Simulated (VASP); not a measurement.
Set up this calculation in VASP 6.6.1, as the native input.

| Item | Value |
| --- | --- |
| Task | single point |
| Functional | r2SCAN |
| Potentials or basis | VASP PAW PBE potentials, release 64 (Ba_sv, Ti_sv, O) |
| Cutoff | 520 eV |
| k mesh | 6 × 6 × 6 |
| Occupations | gaussian, width 0.05 eV |
| Spin | no spin polarisation |
| Hubbard terms | Ti d U = 4.0 eV |
| Dipole correction | no |
| Further INCAR settings | ALGO = Normal; EDIFF = 1e-07; NBANDS = 28 |

The system is BaTiO3.

```
Ba Ti O
1.0
     3.99514    0.00000    0.00000
     0.00000    2.84248    2.84801
     0.00000   -2.84248    2.84801
Ba Ti O
1 1 3
Direct
  0.00000 0.01757 0.01757
  0.50000 0.51358 0.51358
  0.00000 0.49471 0.49471
  0.50000 0.49543 0.98809
  0.50000 0.98809 0.49543
```

This cell differs from its parent crystal: all Ba atoms moved +0.075 Å, as atom 1 along Cartesian [0 0 1].

These files were run (other wordings do the same):

POSCAR

```
BaTiO3
1.0
    3.9951440239      0.0000000000      0.0000000000
    0.0000000000      2.8424767275      2.8480072467
    0.0000000000     -2.8424767275      2.8480072467
Ba Ti O
1 1 3
Direct
    0.0000000000      0.0175732026      0.0175732026
    0.5000000000      0.5135753574      0.5135753574
    0.0000000000      0.4947134011      0.4947134011
    0.5000000000      0.4954342955      0.9880908446
    0.5000000000      0.9880908446      0.4954342955
```

INCAR.step1

```
  PREC = Accurate
  ENCUT = 520
  ISMEAR = 0
  SIGMA = 0.05
  LREAL = False
  LASPH = True
  NELM = 150
  LMAXMIX = 4
  LDAU = True
  LDAUTYPE = 2
  LDAUL = -1 2 -1
  LDAUU = 0 4 0
  LDAUJ = 0 0 0
  NBANDS = 28
  GGA = PE
  ALGO = Normal
  EDIFF = 1E-4
  LWAVE = True
  LCHARG = False
```

INCAR.step2

```
  PREC = Accurate
  ENCUT = 520
  EDIFF = 1E-7
  ISMEAR = 0
  SIGMA = 0.05
  LREAL = False
  LASPH = True
  NELM = 150
  ALGO = Normal
  ISIF = 2
  LWAVE = False
  LCHARG = False
  LMAXMIX = 4
  LDAU = True
  LDAUTYPE = 2
  LDAUL = -1 2 -1
  LDAUU = 0 4 0
  LDAUJ = 0 0 0
  LDAUPRINT = 1
  METAGGA = R2SCAN
  LMIXTAU = True
  NBANDS = 28
  ISTART = 1
```

KPOINTS

```
Automatic mesh
0
Gamma
  6 6 6
```

Potentials or basis: VASP PAW PBE potentials, release 64 (Ba_sv, Ti_sv, O).

The run is started by

```bash
$ cat potpaw_PBE.64/Ba_sv/POTCAR potpaw_PBE.64/Ti_sv/POTCAR potpaw_PBE.64/O/POTCAR > POTCAR
$ cp INCAR.step1 INCAR
$ mpirun -np 1 vasp_std > vasp.out
$ cp INCAR.step2 INCAR
$ mpirun -np 1 vasp_std > vasp.out
```

It gave:

| Property | Result |
| --- | --- |
| Pressure | 4.2 GPa |
| Largest force | 0.571 eV/Å |
| Band gap on the k mesh | 2.84 eV (least direct gap 3.16 eV) |

Caveat: the cell differs from its parent crystal (all Ba atoms moved +0.075 Å, as atom 1 along Cartesian [0 0 1]); the cell stands under pressure; the PAW data sets were made with another functional, which shifts forces and pressure a little; spin-orbit coupling is left out, which moves the levels of the heavy elements.

Wall time 4.7 min on 1 thread of AMD EPYC 9755 128-Core Processor, on a shared host, peak memory 0.2 GiB.
